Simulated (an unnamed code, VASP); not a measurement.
CoSi2: VASP beside the unnamed code

```
Si Co
1.0
     3.84030    0.00000    0.00000
    -1.92015    3.32579    0.00000
     0.00000    0.00000   14.54400
Si Co
2 1
Direct
  0.66667 0.33333 0.46114
  0.33333 0.66667 0.53886
  0.00000 0.00000 0.50000
```

Alike in both runs: functional PBE; k mesh 18 × 18 × 1; occupations methfessel-paxton of order 1, width 0.1 eV; no spin polarisation.

The unnamed code relaxed the structure, and its values are those at the end. VASP's run is a single point on that final structure, the one shown.

```csv
,VASP,unnamed code
version,VASP 6.6.1,unnamed code
potentials or method,"VASP PAW PBE potentials, release 64 (Si, Co)","scalar-relativistic, plane waves, PAW"
plane-wave cutoff (eV),520,420
valence electrons in the cell,17,25
```

VASP gave:

| Property | Result |
| --- | --- |
| gap on the k mesh at the Fermi level (eV) | none |
| rms of the force components (eV/Å) | 0.011 |

**Question.** Which values does the unnamed code return?

**Answer.** gap on the k mesh at the Fermi level (eV): none; rms of the force components (eV/Å): 0.006.

A gap of «none» marks a metal or a gap that the smearing closes. VASP's potentials hold 17 valence electrons a cell and the unnamed code's 25, so a difference there can come from the potentials and not from the codes. The unnamed code's warnings: xc potential rough in thin density.

Time and hardware:

|  | VASP | unnamed code |
| --- | --- | --- |
| wall time | not given | 3.1 s |
| run on | 1 core | 4 threads |
| processor | Intel Xeon 8259CL | AMD EPYC 9R45 (Zen 5) |
| launch command | `mpirun -np 1 vasp_std > vasp.out` | `dft run input.yaml --threads 4 --pin off --max-ram 12288MiB --backend cpu --events-out ev --progress --plain --runs-dir out` |

Each run was timed once on a shared host, so it is rough. The unnamed code's time covers its whole relaxation, of 5 steps. The unnamed code was a development build. These times show the scale of the cost.
